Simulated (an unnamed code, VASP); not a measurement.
One calculation of ScAl2N3, two programs

```
Sc Al N
1.0
    -1.48818    2.16371    4.46184
     1.48818   -2.16371    4.46184
     1.48818    2.16371   -4.46184
Sc Al N
1 2 3
Direct
  0.00000 0.00000 0.00000
  0.66818 0.66818 0.00000
  0.33182 0.33182 0.00000
  0.82060 0.32060 0.50000
  0.17940 0.67940 0.50000
  0.50000 0.00000 0.50000
```

Alike in both runs: functional PBE; k mesh 5 × 5 × 5; occupations gaussian, width 0.15 eV; no spin polarisation.

The unnamed code relaxed the structure, and its values are those at the end. VASP's run is a single point on that final structure, the one shown.

```csv
,VASP,unnamed code
version,VASP 6.6.1,unnamed code
potentials or method,"VASP PAW PBE potentials, release 64 (Sc_sv, Al, N)","scalar-relativistic, plane waves, PAW"
plane-wave cutoff (eV),600,420
valence electrons in the cell,32,32
```

```tsv
	VASP	unnamed code	unnamed code less VASP
gap on the k mesh at the Fermi level (eV)	1.50	1.52	+0.016
least direct gap on the mesh (eV)	2.40	2.41	+0.014
pressure (GPa)	-0.2	-0.4	-0.29
rms of the force components (eV/Å)	0.030	0.011	-0.0198
```

The k mesh is coarse, so the values compare programs but aren't converged.

Cost of the runs:

- unnamed code: 13 s of wall time on 1 thread of an Intel Xeon 6975P-C (Granite Rapids), started by `dft run input.yaml --threads 1 --pin off --max-ram 2560MiB --backend cpu --events-out ev --progress --plain --runs-dir out`.

Each run was timed once on a shared host, so it is rough. The unnamed code's time covers its whole relaxation, of 7 steps. The unnamed code was a development build. These times show the scale of the cost.
